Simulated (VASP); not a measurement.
# TiAl3 (I4/mmm) in VASP: relaxation of cell and atoms with PBE+D3(BJ)

Aim: the relaxation of cell and atoms of TiAl3 with PBE+D3(BJ).

Program: VASP 6.6.1. These are calculated values, not measurements. Logs are shortened: lines on timing, memory, paths and dates and some standing lists are left out, and cuts for length are marked.

**1. The cell of the first run**

Symmetry: I4/mmm, No. 139, tetragonal system. The conventional cell has a = 3.845 Å, b = 3.845 Å, c = 8.623 Å, α = 90.00°, β = 90.00°, γ = 90.00°. Ti (site symmetry 4/mmm) has 12 Al at 2.72 to 2.89 Å within 3.6 Å. Within 3.6 Å of Al (site symmetry 4/mmm) lie 4 Ti at 2.72 Å and 8 Al at 2.89 Å. Al (site symmetry -4m2) has 8 Al at 2.72 to 2.89 Å and 4 Ti at 2.89 Å within 3.6 Å.

**2. Relaxation of cell and atoms, PBE+D3(BJ)**

INCAR reads:

```
SYSTEM = TiAl3
PREC = Accurate
ENCUT = 600
EDIFF = 1E-6
ISMEAR = 0
SIGMA = 0.1
LREAL = .False.
LASPH = .True.
NELM = 80
ALGO = Fast
ISIF = 3
LWAVE = .False.
LCHARG = .False.
GGA = PE
IVDW = 12
IBRION = 2
NSW = 70
EDIFFG = -0.005
```

KPOINTS reads:

```
Automatic mesh
0
Gamma
  16 16 16
  0 0 0
```

POSCAR reads:

```
TiAl3
1.0
   -1.9226734295      1.9226734295      4.3114047958
    1.9226734295     -1.9226734295      4.3114047958
    1.9226734295      1.9226734295     -4.3114047958
Ti Al
1 3
Direct
    0.0000000000      0.0000000000      0.0000000000
    0.5000000000      0.5000000000      0.0000000000
    0.7500000000      0.2500000000      0.5000000000
    0.2500000000      0.7500000000      0.5000000000
```

Potentials or basis: VASP PAW PBE potentials, release 64 (Ti_sv, Al).

Run with:

```bash
> cat potpaw_PBE.64/Ti_sv/POTCAR potpaw_PBE.64/Al/POTCAR > POTCAR
> mpirun -np 1 vasp_std > vasp.out
```

OUTCAR:

```text
SYSTEM = TiAl3
   PREC = Accurate
   ENCUT = 600
   EDIFF = 1E-6
   ISMEAR = 0
   LREAL = .False.
   LASPH = .True.
   NELM = 80
   ISIF = 3
   GGA = PE
   IVDW = 12
   IBRION = 2
   NSW = 70
   EDIFFG = -0.005
 IVDW          = 12

 ion  position               nearest neighbor table
   1  0.000  0.000  0.000-   2 2.72   2 2.72   2 2.72   2 2.72   4 2.89   3 2.89   4 2.89   4 2.89
                             3 2.89   3 2.89   4 2.89   3 2.89
   2  0.500  0.500  0.000-   1 2.72   1 2.72   1 2.72   1 2.72   4 2.89   3 2.89   4 2.89   3 2.89
                             4 2.89   4 2.89   3 2.89   3 2.89
   3  0.750  0.250  0.500-   4 2.72   4 2.72   4 2.72   4 2.72   2 2.89   1 2.89   2 2.89   1 2.89
                             2 2.89   2 2.89   1 2.89   1 2.89
   4  0.250  0.750  0.500-   3 2.72   3 2.72   3 2.72   3 2.72   2 2.89   1 2.89   2 2.89   2 2.89
                             1 2.89   1 2.89   2 2.89   1 2.89

  LATTYP: Found a body centered tetragonal cell.
 ALAT       =     3.8453468590
 C/A-ratio  =     2.2424009869

  Lattice vectors:

 A1 = (  -1.9226734295,   1.9226734295,   4.3114047958)
 A2 = (   1.9226734295,  -1.9226734295,   4.3114047958)
 A3 = (   1.9226734295,   1.9226734295,  -4.3114047958)

Analysis of symmetry for initial positions (statically):
=====================================================================
 Subroutine PRICEL returns:
 Original cell was already a primitive cell.

 Routine SETGRP: Setting up the symmetry group for a
 body centered tetragonal supercell.

 Subroutine GETGRP returns: Found 16 space group operations
 (whereof 16 operations were pure point group operations)
 out of a pool of 16 trial point group operations.

The static configuration has the point symmetry D_4h.

Analysis of symmetry for dynamics (positions and initial velocities):
=====================================================================
 Subroutine PRICEL returns:
 Original cell was already a primitive cell.

 Routine SETGRP: Setting up the symmetry group for a
 body centered tetragonal supercell.

 Subroutine GETGRP returns: Found 16 space group operations
 (whereof 16 operations were pure point group operations)
 out of a pool of 16 trial point group operations.

The dynamic configuration has the point symmetry D_4h.

 Subroutine INISYM returns: Found 16 space group operations
 (whereof 16 operations are pure point group operations),
 and found     1 'primitive' translations

----------------------------------------------------------------------------------------

                                     Primitive cell

  volume of cell :      63.7514

  direct lattice vectors                    reciprocal lattice vectors
    -1.922673430  1.922673430  4.311404796     0.000000000  0.260054564  0.115971481
     1.922673430 -1.922673430  4.311404796     0.260054564  0.000000000  0.115971481
[... 92 lines left out ...]
   NSW    =     70    number of steps for IOM
   IBRION =      2    ionic relax: 0-MD 1-quasi-New 2-CG
   NFREE  =      1    steps in history (QN), initial steepest desc. (CG)
   ISIF   =      3    stress and relaxation
   ISYM   =      2    0-nonsym 1-usesym 2-fastsym
   POTIM  = 0.5000    time-step for ionic-motion
   TEBEG  =    0.0;   TEEND  =   0.0 temperature during run
   PSTRESS=    0.0 pullay stress
   NELECT =      21.0000    total number of electrons
   NUPDOWN=      -1.0000    fix difference up-down
   EMIN   =  10.00;   EMAX   =-10.00  energy-range for DOS
   EFERMI =   0.00;   METHOD = LEGACY
   ISMEAR =     0;   SIGMA  =   0.10  broadening in eV -4-tet -1-fermi 0-gaus
   EFERMI_NEDOS =   21; number of points for ismear=-14 and -15
   IALGO  =     68    algorithm
   IMIX   =      4    mixing-type and parameters
     AMIX     =   0.40;   BMIX     =  1.00
     AMIX_MAG =   1.60;   BMIX_MAG =  1.00
  volume/ion in A,a.u.               =      15.94       107.55
  Fermi-wavevector in a.u.,A,eV,Ry     =   1.130623  2.136568 17.392455  1.278309
  Thomas-Fermi vector in A             =   2.267320
   LORBIT       =      0    0 simple, 1 ext, 2 COOP (PROOUT), +10 PAW based schemes
   GGA     = PE    functional components
   LHFCALC =     F    Hartree Fock is set to
   AEXX    =    0.0000 exact exchange contribution
   IVDW    =    12    specifies the selected vdW correction
   LEPSILON=     F    determine dielectric tensor
   LRPA    =     F    only Hartree local field effects (RPA)
 conjugate gradient relaxation of ions
 non-spin polarized calculation
 RMM-DIIS sequential band-by-band and
 Gauss-broadening in eV      SIGMA  =   0.10
  energy-cutoff  :      600.00
  volume of cell :       63.75
 maximum number of plane-waves:      2153
 NGX is ok and might be reduce to    42

--------------------------------------- Ionic step        1  -------------------------------------------

 number of electron      21.0000000 magnetization

 Free energy of the ion-electron system (eV)
  ---------------------------------------------------
  ext. energy  EPLUGINS =         0.00000000
  ---------------------------------------------------
  free energy    TOTEN  =       -20.66592036 eV

  energy without entropy =      -20.65716592  energy(sigma->0) =      -20.66154314

------------------------ aborting loop because EDIFF is reached ----------------------------------------

 Edisp (eV)   -1.66621

 E8    (eV) :    -0.7600
[... 243 lines left out ...]
--------------------------------------- Ionic step        7  -------------------------------------------

 number of electron      21.0000001 magnetization

 Free energy of the ion-electron system (eV)
  ---------------------------------------------------
  ext. energy  EPLUGINS =         0.00000000
  ---------------------------------------------------
  free energy    TOTEN  =       -20.62817886 eV

  energy without entropy =      -20.61970983  energy(sigma->0) =      -20.62394435

 E-fermi :   8.6044     XC(G=0): -10.8866

 val. band max:        8.5955425319   @ k =  -0.3750  -0.3750   0.1875
 cond. band min:       8.6081805934   @ k =  -0.1250   0.3750   0.0625
 fundamental gap:      0.0126380614
 Fermi energy:         8.6044331616

 k-point     1 :       0.0000    0.0000    0.0000
  band No.  band energies     occupation
      1     -47.7792      2.00000
      2     -24.1036      2.00000
      3     -24.1036      2.00000
      4     -24.0234      2.00000
      5      -1.6513      2.00000
      6       5.7204      2.00000
      7       5.9350      2.00000
      8       7.1412      2.00000
      9       7.3406      2.00000
     10       7.3406      2.00000
     11       9.4552      0.00000
     12      10.3915      0.00000
     13      10.3915      0.00000
     14      10.8399      0.00000
[... 377 lines left out ...]
      1     -47.7791      2.00000
      2     -24.1048      2.00000
      3     -24.1046      2.00000
      4     -24.0233      2.00000
      5      -1.5681      2.00000
      6       5.7909      2.00000
      7       5.8798      2.00000
      8       7.0524      2.00000
      9       7.0889      2.00000
     10       7.3438      2.00000
     11       9.0665      0.00000
     12      10.4843      0.00000
     13      10.5233      0.00000
     14      10.7075      0.00000

 [... further k-points ...]

------------------------ aborting loop because EDIFF is reached ----------------------------------------

 Edisp (eV)   -1.74103

 E8    (eV) :    -0.7947
[... 27 lines left out ...]
  FREE ENERGIE OF THE ION-ELECTRON SYSTEM (eV)
  ---------------------------------------------------
  free  energy   TOTEN  =       -22.3692072382 eV

  energy  without entropy=      -22.3607382141  energy(sigma->0) =      -22.36497273

 reached required accuracy - stopping structural energy minimisation
```

CONTCAR:

```text
TiAl3
   1.00000000000000
    -1.8969689946179287    1.8969689946179287    4.2462468442427230
     1.8969689946179287   -1.8969689946179287    4.2462468442427230
     1.8969689946179287    1.8969689946179287   -4.2462468442427230
  Ti              Al
     1     3
Direct
     0.0000000000000000    1.0000000000000000    0.0000000000000000
     0.5000000000000000    0.5000000000000000    0.0000000000000000
     0.7500000000000000    0.2500000000000000    0.5000000000000000
     0.2500000000000000    0.7500000000000000    0.5000000000000000

  0.00000000E+00  0.00000000E+00  0.00000000E+00
  0.00000000E+00  0.00000000E+00  0.00000000E+00
  0.00000000E+00  0.00000000E+00  0.00000000E+00
  0.00000000E+00  0.00000000E+00  0.00000000E+00
```

Run time: 45 min. Hardware: 1 thread of Intel Xeon 6975P-C (Granite Rapids), shared host; peak memory 0.62 GiB.

What came out:

| Item | Value |
| --- | --- |
| Free energy | -22.3692 eV |
| Relaxed volume | 15.28 Å³/atom |
| Relaxed cell | a = 5.023 Å, b = 5.023 Å, c = 5.023 Å, α = 135.62°, β = 135.62°, γ = 64.57° |
| Space group after relaxing (to 0.1 Å) | I4/mmm (No. 139) |
| Energy gained by relaxing | 9.3 meV/atom |
| Ionic steps | 7 |
| Pressure after relaxing | 0.0 GPa |
| Band gap on the k mesh | zero (an odd number of electrons rules out a gap without spin polarisation) |
| Dispersion energy per atom | -0.435 eV |

The path:
```
step  energy change (eV)  largest force (eV/Å)  pressure (GPa)  volume (Å³)
   1              0.0000                0.0000           -4.40        63.75
   2             -0.0259                0.0000            2.68        59.80
   3             -0.0370                0.0000            0.01        61.15
   4             -0.0370                0.0000           -0.06        61.20
   5             -0.0371                0.0000           -0.10        61.20
   6             -0.0371                0.0000           -0.09        61.20
   7             -0.0371                0.0000            0.01        61.12
```

Final structure:
```xyz
4
Lattice="-1.8970 1.8970 4.2462 1.8970 -1.8970 4.2462 1.8970 1.8970 -4.2462" Properties=species:S:1:pos:R:3 pbc="T T T"
Ti    1.8970   -1.8970    4.2462
Al    0.0000    0.0000    4.2462
Al    0.0000    1.8970    2.1231
Al    1.8970    0.0000    2.1231
```
